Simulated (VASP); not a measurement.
# Ta2C (P-3m1) in VASP: a series of runs

Ta2C is run at these levels: r2SCAN; tasks: relaxation of the atoms, single point.

Program: VASP 6.6.1. These are calculated values, not measurements. Logs are shortened: lines on timing, memory, paths and dates and some standing lists are left out, and cuts for length are marked.

### Step 1. The cell of the first run

The structure is trigonal, space group P-3m1 (No. 164). Conventional cell: a = 3.048 Å, b = 3.048 Å, c = 4.843 Å, α = 90.00°, β = 90.00°, γ = 120.00°. Within 2.8 Å of Ta (site symmetry 3m) lie 3 C at 2.15 Å. Within 2.8 Å of C (site symmetry -3m) lie 6 Ta at 2.15 Å.

### Step 2. Relaxation of the atoms, r2SCAN (equal strain along all axes, cell held: -2.0 %)

The input, POSCAR:

```
Ta2C
1.0
    3.0479611668      0.0000000000      0.0000000000
   -1.5239805834      2.6396118002      0.0000000000
    0.0000000000      0.0000000000      4.8434529683
Ta C
2 1
Direct
    0.3333333333      0.6666666667      0.2551107031
    0.6666666667      0.3333333333      0.7448892969
    0.0000000000      0.0000000000      0.0000000000
```

The input, INCAR.step1:

```
PREC = Accurate ; ENCUT = 520
ISMEAR = 0 ; SIGMA = 0.1
LREAL = False ; LASPH = True
NELM = 100 ; GGA = PE
ALGO = Normal ; EDIFF = 1E-4
LWAVE = True ; LCHARG = False
KPAR = 4
```

The input, INCAR.step2:

```
PREC = Accurate ; ENCUT = 520
EDIFF = 1E-6 ; ISMEAR = 0
SIGMA = 0.1 ; LREAL = False
LASPH = True ; NELM = 100
ALGO = Normal ; ISIF = 2
LWAVE = False ; LCHARG = False
METAGGA = R2SCAN ; LMIXTAU = True
IBRION = 2 ; NSW = 60
EDIFFG = -0.008 ; ISTART = 1
KPAR = 4
```

The input, KPOINTS:

```
regular mesh
0
Gamma
  18 18 10
```

Potentials or basis: VASP PAW PBE potentials, release 64 (Ta_pv, C).

Command:

```console
$ cat potpaw_PBE.64/Ta_pv/POTCAR potpaw_PBE.64/C/POTCAR > POTCAR
$ cp INCAR.step1 INCAR
$ mpirun -np 4 vasp_std > vasp.out
$ cp INCAR.step2 INCAR
$ mpirun -np 4 vasp_std > vasp.out
```

OUTCAR:

```text
PREC = Accurate
   ENCUT = 520
   EDIFF = 1E-6
   ISMEAR = 0
   LREAL = False
   LASPH = True
   NELM = 100
   ISIF = 2
   METAGGA = R2SCAN
   IBRION = 2
   NSW = 60
   EDIFFG = -0.008
   ISTART = 1

 ion  position               nearest neighbor table
   1  0.333  0.667  0.255-   3 2.15   3 2.15   3 2.15   2 2.95   2 2.95   2 2.95   2 3.03   2 3.03
                             2 3.03
   2  0.667  0.333  0.745-   3 2.15   3 2.15   3 2.15   1 2.95   1 2.95   1 2.95   1 3.03   1 3.03
                             1 3.03
   3  0.000  0.000  0.000-   1 2.15   2 2.15   2 2.15   1 2.15   2 2.15   1 2.15

  LATTYP: Found a hexagonal cell.
 ALAT       =     3.0479611668
 C/A-ratio  =     1.5890796186

  Lattice vectors:

 A1 = (   3.0479611668,   0.0000000000,   0.0000000000)
 A2 = (  -1.5239805834,   2.6396118002,   0.0000000000)
 A3 = (   0.0000000000,   0.0000000000,   4.8434529683)

Analysis of symmetry for initial positions (statically):
=====================================================================
 Subroutine PRICEL returns:
 Original cell was already a primitive cell.

 Routine SETGRP: Setting up the symmetry group for a
 hexagonal supercell.

 Subroutine GETGRP returns: Found 12 space group operations
 (whereof 12 operations were pure point group operations)
 out of a pool of 24 trial point group operations.

The static configuration has the point symmetry D_3d.

Analysis of symmetry for dynamics (positions and initial velocities):
=====================================================================
 Subroutine PRICEL returns:
 Original cell was already a primitive cell.

 Routine SETGRP: Setting up the symmetry group for a
 hexagonal supercell.

 Subroutine GETGRP returns: Found 12 space group operations
 (whereof 12 operations were pure point group operations)
 out of a pool of 24 trial point group operations.

The dynamic configuration has the point symmetry D_3d.

 Subroutine INISYM returns: Found 12 space group operations
 (whereof 12 operations are pure point group operations),
 and found     1 'primitive' translations

----------------------------------------------------------------------------------------

                                     Primitive cell

  volume of cell :      38.9677

  direct lattice vectors                    reciprocal lattice vectors
     3.047961167  0.000000000  0.000000000     0.328088170  0.189421793  0.000000000
    -1.523980583  2.639611800  0.000000000     0.000000000  0.378843586  0.000000000
     0.000000000  0.000000000  4.843452968     0.000000000  0.000000000  0.206464274

  length of vectors
     3.047961167  3.047961167  4.843452968     0.378843586  0.378843586  0.206464274

  position of ions in fractional coordinates (direct lattice)
     0.333333333  0.666666667  0.255110703
     0.666666667  0.333333333  0.744889297
     0.000000000  0.000000000  0.000000000

  ion indices of the primitive-cell ions
   primitive index   ion index
                 1           1
                 2           2
                 3           3

----------------------------------------------------------------------------------------

 KPOINTS: regular mesh

Automatic generation of k-mesh.
 Grid dimensions read from file:
 generate k-points for:   18   18   10

 Generating k-lattice:

  Cartesian coordinates                     Fractional coordinates (reciprocal lattice)
     0.018227121  0.010523433  0.000000000     0.055555556  0.000000000  0.000000000
     0.000000000  0.021046866  0.000000000     0.000000000  0.055555556  0.000000000
     0.000000000  0.000000000  0.020646427     0.000000000  0.000000000  0.100000000

  Length of vectors
     0.021046866  0.021046866  0.020646427

  Shift w.r.t. Gamma in fractional coordinates (k-lattice)
     0.000000000  0.000000000  0.000000000

 Subroutine IBZKPT returns following result:
 ===========================================

 Found    330 irreducible k-points:

 Following reciprocal coordinates:
            Coordinates               Weight
  0.000000  0.000000  0.000000      1.000000
  0.055556  0.000000  0.000000      6.000000
  0.111111  0.000000  0.000000      6.000000
  0.166667  0.000000  0.000000      6.000000
  0.222222  0.000000  0.000000      6.000000
  0.277778  0.000000  0.000000      6.000000
[... 16 lines left out ...]
  0.333333  0.111111  0.000000     12.000000
  0.388889  0.111111  0.000000     12.000000
 [... further k-points ...]
   k-points           NKPTS =    330   k-points in BZ     NKDIM =    330   number of bands    NBANDS=     17
   number of dos      NEDOS =    301   number of ions     NIONS =      3
   total plane-waves  NPLWV =  20736
   dimension x,y,z NGX =    24 NGY =   24 NGZ =   36
   dimension x,y,z NGXF=    48 NGYF=   48 NGZF=   72
   ions per type =               2   1
   NGX,Y,Z   is equivalent  to a cutoff of  13.09, 13.09, 12.36 a.u.
   NGXF,Y,Z  is equivalent  to a cutoff of  26.18, 26.18, 24.71 a.u.
 SYSTEM =  unknown system
[... 52 lines left out ...]

 Free energy of the ion-electron system (eV)
  ---------------------------------------------------
  ext. energy  EPLUGINS =         0.00000000
  ---------------------------------------------------
  free energy    TOTEN  =      -109.01472195 eV

  energy without entropy =     -109.01156892  energy(sigma->0) =     -109.01314543

------------------------ aborting loop because EDIFF is reached ----------------------------------------

  FORCE on cell =-STRESS in cart. coord.  units (eV):
  Direction    XX          YY          ZZ          XY          YZ          ZX
  --------------------------------------------------------------------------------------
  -------------------------------------------------------------------------------------
  Total        4.8880427      4.8880427      5.0461010      0.0000000      0.0000000      0.0000000
  in kB      200.9745192    200.9745192    207.4731691      0.0000000      0.0000000      0.0000000
  external PRESSURE =     203.1407359 kB  Pullay stress =       0.0000000 kB

 VOLUME and BASIS-vectors are now :
 -----------------------------------------------------------------------------
  energy-cutoff  :      520.00
  volume of cell :       38.97
      direct lattice vectors                 reciprocal lattice vectors
     3.047961167  0.000000000  0.000000000     0.328088170  0.189421793  0.000000000
    -1.523980583  2.639611800  0.000000000     0.000000000  0.378843586  0.000000000
     0.000000000  0.000000000  4.843452968     0.000000000  0.000000000  0.206464274
[... 38 lines left out ...]
 POSITION                                       TOTAL-FORCE (eV/Angst)
 -----------------------------------------------------------------------------------
     -0.00000      1.75974      1.25090        -0.000000     -0.000000     -0.264289
      1.52398      0.87987      3.59255         0.000000      0.000000      0.264289
      0.00000      0.00000      0.00000        -0.000000     -0.000000      0.000000
 -----------------------------------------------------------------------------------
    total drift:                                0.000000     -0.000000      0.000000

  FREE ENERGIE OF THE ION-ELECTRON SYSTEM (eV)
  ---------------------------------------------------
  free  energy   TOTEN  =      -109.0155843345 eV

  energy  without entropy=     -109.0130293398  energy(sigma->0) =     -109.01430684

--------------------------------------- Ionic step        3  -------------------------------------------

 number of electron      26.0000004 magnetization

 Free energy of the ion-electron system (eV)
  ---------------------------------------------------
  ext. energy  EPLUGINS =         0.00000000
  ---------------------------------------------------
  free energy    TOTEN  =      -109.01739022 eV

  energy without entropy =     -109.01451320  energy(sigma->0) =     -109.01595171

 E-fermi :   7.0973     XC(G=0): -14.2184

 val. band max:        7.0925382697   @ k =   0.3889   0.1111   0.5000
 cond. band min:       7.1136847072   @ k =   0.0000   0.0000   0.0000
 fundamental gap:      0.0211464375
 Fermi energy:         7.0973477179

 k-point     1 :       0.0000    0.0000    0.0000
  band No.  band energies     occupation
      1     -29.0854      2.00000
      2     -28.1959      2.00000
      3     -28.1959      2.00000
      4     -28.0543      2.00000
      5     -28.0543      2.00000
      6     -27.9613      2.00000
[... 9 lines left out ...]
     16       8.3927      0.00000
     17       9.6037      0.00000
[... 441 lines left out ...]
 k-point    24 :       0.3889    0.1111    0.0000
  band No.  band energies     occupation
      1     -28.9295      2.00000
      2     -28.7261      2.00000
      3     -28.5869      2.00000
      4     -28.4722      2.00000
      5     -28.2226      2.00000
      6     -28.2104      2.00000
[... 9 lines left out ...]
     16      12.0177      0.00000
     17      12.4556      0.00000

 [... further k-points ...]

------------------------ aborting loop because EDIFF is reached ----------------------------------------

  FORCE on cell =-STRESS in cart. coord.  units (eV):
  Direction    XX          YY          ZZ          XY          YZ          ZX
  --------------------------------------------------------------------------------------
  -------------------------------------------------------------------------------------
  Total        4.7498790      4.7498790      4.8858600      0.0000000      0.0000000      0.0000000
  in kB      195.2938424    195.2938424    200.8847750      0.0000000      0.0000000      0.0000000
  external PRESSURE =     197.1574866 kB  Pullay stress =       0.0000000 kB

 VOLUME and BASIS-vectors are now :
 -----------------------------------------------------------------------------
  energy-cutoff  :      520.00
  volume of cell :       38.97
      direct lattice vectors                 reciprocal lattice vectors
     3.047961167  0.000000000  0.000000000     0.328088170  0.189421793  0.000000000
    -1.523980583  2.639611800  0.000000000     0.000000000  0.378843586  0.000000000
     0.000000000  0.000000000  4.843452968     0.000000000  0.000000000  0.206464274

 POSITION                                       TOTAL-FORCE (eV/Angst)
 -----------------------------------------------------------------------------------
     -0.00000      1.75974      1.24402        -0.000000      0.000000      0.000032
      1.52398      0.87987      3.59943         0.000000      0.000000     -0.000032
      0.00000      0.00000      0.00000        -0.000000      0.000000      0.000000
 -----------------------------------------------------------------------------------
    total drift:                                0.000000     -0.000000      0.000000

  FREE ENERGIE OF THE ION-ELECTRON SYSTEM (eV)
  ---------------------------------------------------
  free  energy   TOTEN  =      -109.0173902182 eV

  energy  without entropy=     -109.0145132044  energy(sigma->0) =     -109.01595171

 reached required accuracy - stopping structural energy minimisation
```

Run time: 4.4 min. Hardware: 4 MPI ranks of Intel Xeon Platinum 8259CL at 2.50GHz (Skylake/Cascade Lake), shared host; peak memory 0.33 GiB.

What came out:

```
Free energy               : -109.0174 eV
Energy gained by relaxing : 0.9 meV/atom
Ionic steps               : 3
Pressure after relaxing   : 19.7 GPa
Band gap on the k mesh    : zero (bands 13 and 14 overlap by 0.90 eV)
```

Stress tensor (GPa, compression positive):
```
19.53  0.00  0.00
 0.00 19.53  0.00
 0.00  0.00 20.09
```

The path:
| step | energy change (eV) | largest force (eV/Å) | pressure (GPa) |
| --- | --- | --- | --- |
| 1 | 0.0000 | 0.3168 | 20.31 |
| 2 | -0.0009 | 0.2643 | 19.28 |
| 3 | -0.0027 | 0.0000 | 19.72 |

Final structure:
```yaml
crystal:
  lattice:
    - [3.04796, 0.00000, 0.00000]
    - [-1.52398, 2.63961, 0.00000]
    - [0.00000, 0.00000, 4.84345]
  atoms:
    - { symbol: Ta, position: [0.33333, 0.66667, 0.25685] }
    - { symbol: Ta, position: [0.66667, 0.33333, 0.74315] }
    - { symbol: C, position: [0.00000, 0.00000, 0.00000] }
```

Levels at points of the mesh, in eV from the Fermi level:
| k point | band 9 | band 10 | band 11 | band 12 | band 13 | band 14 | band 15 | band 16 | band 17 |
| --- | --- | --- | --- | --- | --- | --- | --- | --- | --- |
| (0.00, 0.00, 0.00) | -3.93 | -3.93 | -3.41 | 0.02 | 0.52 | 0.52 | 1.30 | 1.30 | 2.51 |
| (0.50, 0.00, 0.00) | -4.87 | -4.43 | -4.21 | -2.18 | -0.33 | 3.53 | 3.84 | 5.11 | 5.80 |
| (0.00, 0.00, 0.50) | -4.23 | -4.23 | -2.24 | -1.69 | -0.28 | -0.28 | 3.30 | 3.30 | 3.89 |
| (0.50, 0.00, 0.50) | -5.21 | -3.90 | -2.74 | -1.46 | -1.15 | 1.36 | 1.48 | 4.91 | 5.36 |

Caveat: the cell differs from its parent crystal (equal strain along all axes, cell held: -2.0 %); the PAW data sets were made with another functional, which shifts forces and pressure a little; spin-orbit coupling is left out, which moves the levels of the heavy elements.

### Step 3. Relaxation of the atoms, r2SCAN (equal strain along all axes, cell held: -1.0 %)

The input, POSCAR:

```
Ta2C
1.0
    3.0790628114      0.0000000000      0.0000000000
   -1.5395314057      2.6665466145      0.0000000000
    0.0000000000      0.0000000000      4.8928759578
Ta C
2 1
Direct
    0.3333333333      0.6666666667      0.2535635793
    0.6666666667      0.3333333333      0.7464364207
    0.0000000000      0.0000000000      0.0000000000
```

The input, INCAR.step1:

```
PREC = Accurate
ENCUT = 520
ISMEAR = 0
SIGMA = 0.1
LREAL = F
LASPH = T
NELM = 80
GGA = PE
ALGO = Normal
EDIFF = 1E-4
LWAVE = T
LCHARG = F
KPAR = 4
```

The input, INCAR.step2:

```
PREC = Accurate
ENCUT = 520
EDIFF = 1E-6
ISMEAR = 0
SIGMA = 0.1
LREAL = F
LASPH = T
NELM = 80
ALGO = Normal
ISIF = 2
LWAVE = F
LCHARG = F
METAGGA = R2SCAN
LMIXTAU = T
IBRION = 2
NSW = 60
EDIFFG = -0.008
ISTART = 1
KPAR = 4
```

KPOINTS is that of step 2.

Potentials or basis: VASP PAW PBE potentials, release 64 (Ta_pv, C).

Command:

```console
$ cat potpaw_PBE.64/Ta_pv/POTCAR potpaw_PBE.64/C/POTCAR > POTCAR
$ cp INCAR.step1 INCAR
$ mpirun -np 4 vasp_std > vasp.out
$ cp INCAR.step2 INCAR
$ mpirun -np 4 vasp_std > vasp.out
```

Run time: 4.6 min. Hardware: 4 MPI ranks of Intel Xeon Platinum 8259CL at 2.50GHz (Skylake/Cascade Lake), shared host; peak memory 0.33 GiB.

Results (log left out):

* Free energy: -109.1271 eV
* Energy gained by relaxing: 0.9 meV/atom
* Ionic steps: 3
* Pressure after relaxing: 9.6 GPa
* Band gap on the k mesh: zero (bands 13 and 14 overlap by 0.85 eV)

Stress tensor (GPa, compression positive):
```
9.54 0.00 0.00
0.00 9.54 0.00
0.00 0.00 9.72
```

The path:
```tsv
step	energy change (eV)	largest force (eV/Å)	pressure (GPa)
1	0.0000	0.3068	10.23
2	-0.0017	0.1921	9.24
3	-0.0028	0.0003	9.60
```

Final structure:
```
CELL_PARAMETERS angstrom
3.07906 0.00000 0.00000
-1.53953 2.66655 0.00000
0.00000 0.00000 4.89288
ATOMIC_POSITIONS crystal
Ta 0.33333 0.66667 0.25543
Ta 0.66667 0.33333 0.74457
C 0.00000 0.00000 0.00000
```

Levels at points of the mesh, in eV from the Fermi level:
```
           k point  band 9  band 10  band 11  band 12  band 13  band 14  band 15  band 16  band 17
(0.00, 0.00, 0.00)   -3.88    -3.88    -3.47     0.02     0.51     0.51     1.23     1.23     2.47
(0.50, 0.00, 0.00)   -4.78    -4.35    -4.05    -2.16    -0.40     3.45     3.70     4.88     5.53
(0.00, 0.00, 0.50)   -4.16    -4.16    -2.11    -1.74    -0.26    -0.26     3.14     3.14     3.75
(0.50, 0.00, 0.50)   -5.08    -3.87    -2.68    -1.50    -1.20     1.40     1.48     4.69     5.14
```

Caveat: the cell differs from its parent crystal (equal strain along all axes, cell held: -1.0 %); the PAW data sets were made with another functional, which shifts forces and pressure a little; spin-orbit coupling is left out, which moves the levels of the heavy elements.

### Step 4. Single point, r2SCAN (biaxial strain in the a-b plane: +3.0 %, then relaxed in part)

The input, POSCAR:

```
Ta2C
1.0
    3.2034693902      0.0000000000      0.0000000000
   -1.6017346951      2.7742858722      0.0000000000
    0.0000000000      0.0000000000      4.8638889190
Ta C
2 1
Direct
    0.3333333333      0.6666666667      0.2517014717
    0.6666666667      0.3333333333      0.7482985283
    0.0000000000      0.0000000000      0.0000000000
```

The input, INCAR.step1:

```
  PREC = Accurate
  ENCUT = 520
  ISMEAR = 0
  SIGMA = 0.1
  LREAL = False
  LASPH = True
  NELM = 80
  NBANDS = 20
  GGA = PE
  ALGO = Normal
  EDIFF = 1E-4
  LWAVE = True
  LCHARG = False
```

The input, INCAR.step2:

```
  PREC = Accurate
  ENCUT = 520
  EDIFF = 1E-6
  ISMEAR = 0
  SIGMA = 0.1
  LREAL = False
  LASPH = True
  NELM = 80
  ALGO = Normal
  ISIF = 2
  LWAVE = False
  LCHARG = False
  METAGGA = R2SCAN
  LMIXTAU = True
  NBANDS = 20
  ISTART = 1
```

The input, KPOINTS:

```
Automatic mesh
0
Gamma
  18 18 10
```

Command:

```console
$ cat potpaw_PBE.64/Ta_pv/POTCAR potpaw_PBE.64/C/POTCAR > POTCAR
$ cp INCAR.step1 INCAR
$ mpirun -np 1 vasp_std > vasp.out
$ cp INCAR.step2 INCAR
$ mpirun -np 1 vasp_std > vasp.out
```

Wall time 7.3 min (1 thread of Intel Xeon Platinum 8488C (Sapphire Rapids), shared host); peak memory 0.36 GiB.

The run converged. Its results:

* Free energy: -109.0492 eV
* Pressure: -9.6 GPa
* Largest force: 0.046 eV/Å
* Band gap on the k mesh: zero (bands 13 and 14 overlap by 0.91 eV)

Forces in eV/Å, atoms in the order of the input:
```
Ta   0.000  0.000  0.046
Ta   0.000  0.000 -0.046
C    0.000  0.000  0.000
```

Stress tensor (GPa, compression positive):
```
-14.73   0.00   0.00
  0.00 -14.73   0.00
  0.00   0.00   0.66
```

Levels at points of the mesh, in eV from the Fermi level:
| k point | band 11 | band 12 | band 13 | band 14 | band 15 | band 16 |
| --- | --- | --- | --- | --- | --- | --- |
| (0.00, 0.00, 0.00) | -3.27 | 0.49 | 0.56 | 0.56 | 0.83 | 0.83 |
| (0.50, 0.00, 0.00) | -3.60 | -2.14 | -0.50 | 3.04 | 3.90 | 4.39 |
| (0.00, 0.00, 0.50) | -1.55 | -1.41 | -0.35 | -0.35 | 2.87 | 2.87 |
| (0.50, 0.00, 0.50) | -2.34 | -1.53 | -1.24 | 1.34 | 1.87 | 3.90 |

Caveat: the cell differs from its parent crystal (biaxial strain in the a-b plane: +3.0 %, then relaxed in part); the stress differs along the axes, from -15 to 1 GPa; the PAW data sets were made with another functional, which shifts forces and pressure a little; spin-orbit coupling is left out, which moves the levels of the heavy elements.

### Step 5. Overview

```csv
task,cell,gap on the mesh (eV),pressure (GPa)
relaxation of the atoms,"atoms relaxed from a = 3.048, b = 3.048, c = 4.843 Å, angles 90.0, 90.0, 120.0°, 3 atoms, atomic positions A",none,19.7
relaxation of the atoms,"atoms relaxed from a = 3.079, b = 3.079, c = 4.893 Å, angles 90.0, 90.0, 120.0°, 3 atoms, atomic positions B",none,9.6
single point,"a = 3.203, b = 3.203, c = 4.864 Å, angles 90.0, 90.0, 120.0°, 3 atoms, atomic positions C",none,-9.6
```

Alike in all rows: level r2SCAN; potentials or basis VASP PAW PBE potentials, release 64 (Ta_pv, C); no spin polarisation; k mesh 18 × 18 × 10; cutoff (eV) 520; smearing gaussian 0.1 eV.

Caveats: the PAW data sets were made with another functional, which shifts forces and pressure a little; spin-orbit coupling is left out, which moves the levels of the heavy elements; the stress differs along the axes, from -15 to 1 GPa (at least some runs).

Absolute energies hang on the potentials; compare differences alone.

The gap in the log of VASP goes by the Fermi energy; the results here count the filled bands.